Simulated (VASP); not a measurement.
Wanted: the native input for a VASP 6.6.1 run.

```yaml
Task: single point
Functional: r2SCAN
Potentials_or_basis: VASP PAW PBE potentials, release 64 (Si, C)
Cutoff: 660 eV
k_mesh: 10 × 10 × 10
Occupations: gaussian, width 0.02 eV
Spin: no spin polarisation
Dipole_correction: no
Further_INCAR_settings: ALGO = Normal; EDIFF = 1e-06; NBANDS = 11
```

Crystal: SiC.

```xyz
2
Lattice="0.0000 2.1562 2.1562 2.1562 0.0000 2.1562 2.1562 2.1562 0.0000" Properties=species:S:1:pos:R:3 pbc="T T T"
Si    0.0000    0.0000    0.0000
C     1.0781    1.0781    1.0781
```

These files were run (other wordings do the same):

POSCAR

```
SiC
1.0
    0.0000000000      2.1561740230      2.1561740230
    2.1561740230      0.0000000000      2.1561740230
    2.1561740230      2.1561740230      0.0000000000
Si C
1 1
Direct
    0.0000000000      0.0000000000      0.0000000000
    0.2500000000      0.2500000000      0.2500000000
```

INCAR.step1

```
PREC = Accurate
ENCUT = 660
ISMEAR = 0
SIGMA = 0.02
LREAL = False
LASPH = True
NELM = 120
NBANDS = 11
GGA = PE
ALGO = Normal
EDIFF = 1E-5
LWAVE = True
LCHARG = False
GGA_COMPAT = False
```

INCAR.step2

```
PREC = Accurate
ENCUT = 660
EDIFF = 1E-6
ISMEAR = 0
SIGMA = 0.02
LREAL = False
LASPH = True
NELM = 120
ALGO = Normal
ISIF = 2
LWAVE = False
LCHARG = False
METAGGA = R2SCAN
LMIXTAU = True
NBANDS = 11
ISTART = 1
GGA_COMPAT = False
```

KPOINTS

```
Automatic mesh
0
Gamma
  10 10 10
```

Potentials or basis: VASP PAW PBE potentials, release 64 (Si, C).

Launch:

```bash
$ cat potpaw_PBE.64/Si/POTCAR potpaw_PBE.64/C/POTCAR > POTCAR
$ cp INCAR.step1 INCAR
$ mpirun -np 1 vasp_std > vasp.out
$ cp INCAR.step2 INCAR
$ mpirun -np 1 vasp_std > vasp.out
```

Results of the run:

| Property | Result |
| --- | --- |
| Pressure | 6.9 GPa |
| Band gap on the k mesh | 1.71 eV (least direct gap 5.10 eV) |

Caveat: the cell stands under pressure; the PAW data sets were made with another functional, which shifts forces and pressure a little.

It took 79 s on 1 thread of Intel Xeon 8481C, on a shared host, peak memory 0.16 GiB.
